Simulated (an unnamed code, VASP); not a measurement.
## GeS3: VASP beside the unnamed code

The input INCAR:

```
ALGO = Normal
EDIFF = 1E-6
EDIFFG = -0.01
ENCUT = 600
GGA = PE
IBRION = 2
ISIF = 3
ISMEAR = 0
LASPH = True
LCHARG = False
LREAL = False
LWAVE = False
NELM = 100
NSW = 100
PREC = Accurate
SIGMA = 0.1
```

The input KPOINTS:

```
k-points
0
Gamma
  12 12 12
```

POSCAR

```
GeS3
1.0
    4.1563758852      0.0000000000      0.0000000000
    0.0000000000      4.1563758852      0.0000000000
    0.0000000000      0.0000000000      4.1563758852
Ge S
1 3
Direct
    0.0000000000      0.0000000000      0.0000000000
    0.0000000000      0.5000000000      0.5000000000
    0.5000000000      0.0000000000      0.5000000000
    0.5000000000      0.5000000000      0.0000000000
```

Input for the unnamed code:

```yaml
crystal:
  lattice:
    - [4.1563758852, 0.0, 0.0]
    - [0.0, 4.1563758852, 0.0]
    - [0.0, 0.0, 4.1563758852]
  atoms:
    - { symbol: Ge, position: [0.0, 0.0, 0.0] }
    - { symbol: S, position: [0.0, 0.5, 0.5] }
    - { symbol: S, position: [0.5, 0.0, 0.5] }
    - { symbol: S, position: [0.5, 0.5, 0.0] }
basis:
  ecutwfc: 420
kpoints:
  mp_grid: { grid: [12, 12, 12] }
hamiltonian:
  xc: pbe
scf:
  occupations: { method: gaussian, width: 0.1 }
output:
  forces: true
  stress: true
  eigenvalues: true
relax:
  adjacent_minimum: "off"
  f_tol: 0.01
  max_steps: 80
  cell: { stress_tol: 0.05 }
```

Alike in both runs: task relaxation of cell and atoms; functional PBE; k mesh 12 × 12 × 12; occupations gaussian, width 0.1 eV; no spin polarisation.

|  | VASP | unnamed code |
| --- | --- | --- |
| version | VASP 6.6.1 | unnamed code |
| potentials or method | VASP PAW PBE potentials, release 64 (Ge_d, S) | scalar-relativistic, plane waves, PAW |
| plane-wave cutoff (eV) | 600 | 420 |
| valence electrons in the cell | 32 | 32 |

|  | VASP | unnamed code | unnamed code less VASP |
| --- | --- | --- | --- |
| gap on the k mesh at the Fermi level, each at its own relaxed structure (eV) | none | none | - |
| relaxed volume (Å³/atom) | 17.61 | 17.63 | +0.021 |
| relaxed length of the cell vector where the two differ most in proportion (Å) | 4.130 | 4.131 | +0.0016 |

A gap of «none» marks a metal or a gap that the smearing closes.

Run times:

- unnamed code: 20 s of wall time on 1 thread of an Intel Xeon 6975P-C (Granite Rapids), started by `dft run input.yaml --threads 1 --pin off --max-ram 2560MiB --backend cpu --events-out ev --progress --plain --runs-dir out`.

Each run was timed once on a host shared with other jobs, which can slow it. The unnamed code's time covers its whole relaxation, of 4 steps. The unnamed code was a development build.
